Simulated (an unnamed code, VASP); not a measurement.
**S3O: VASP beside the unnamed code**

```
S O
1.0
     4.29825    0.00000    0.00000
     0.00000    4.29825    0.00000
     0.00000    0.00000    4.29825
S O
3 1
Direct
  0.50000 0.00000 0.50000
  0.00000 0.50000 0.50000
  0.50000 0.50000 0.00000
  0.00000 0.00000 0.00000
```

Change from the starting cell: species swapped into the HfRh3 type (Pm-3m, No. 221).

Alike in both runs: task relaxation of cell and atoms; functional PBE; dispersion D3(BJ); k mesh 4 × 4 × 4; occupations gaussian, width 0.1 eV; collinear spin.

|  | VASP | unnamed code |
| --- | --- | --- |
| version | VASP 6.6.1 | unnamed code |
| potentials or method | VASP PAW PBE potentials, release 64 (S, O), cutoff 600 eV | scalar-relativistic, plane waves, PAW |
| valence electrons in the cell | 24 | 24 |

|  | VASP | unnamed code | unnamed code less VASP |
| --- | --- | --- | --- |
| gap on the k mesh at the Fermi level, each at its own relaxed structure (eV) | none | none | - |
| net moment per atom (μB) | 0.00 | 0.30 | +0.303 |
| size of the moment on the site where the two differ most (μB) | 0.00 | 0.96 | +0.960 |
| relaxed volume (Å³/atom) | 12.79 | 12.96 | +0.174 |
| relaxed length of the cell vector where the two differ most in proportion (Å) | 3.712 | 3.729 | +0.0168 |

The net moments are unlike, so the other rows may belong to different states. Site moments also hang on the region over which each program counts them. A gap of «none» marks a metal or a gap that the smearing closes.

The k mesh is coarse, so the values compare programs but aren't converged. Noted on VASP's run: the volume moved by over 15 %.

Run times:

|  | VASP | unnamed code |
| --- | --- | --- |
| wall time | not given | 34 s |
| run on | 1 core | 1 thread |
| processor | virtual AMD Turin | Intel Xeon at 2.5 GHz (Skylake/Cascade Lake) |
| launch command | `mpirun -np 1 vasp_std > vasp.out` | `dft run input.yaml --threads 1 --pin off --max-ram 2560MiB --backend cpu --events-out ev --progress --plain --runs-dir out` |

Each time is that of a single run on a host shared with other jobs, which can slow it. The unnamed code's time covers its whole relaxation, of 7 steps. The unnamed code was a development build. These times show the scale of the cost.
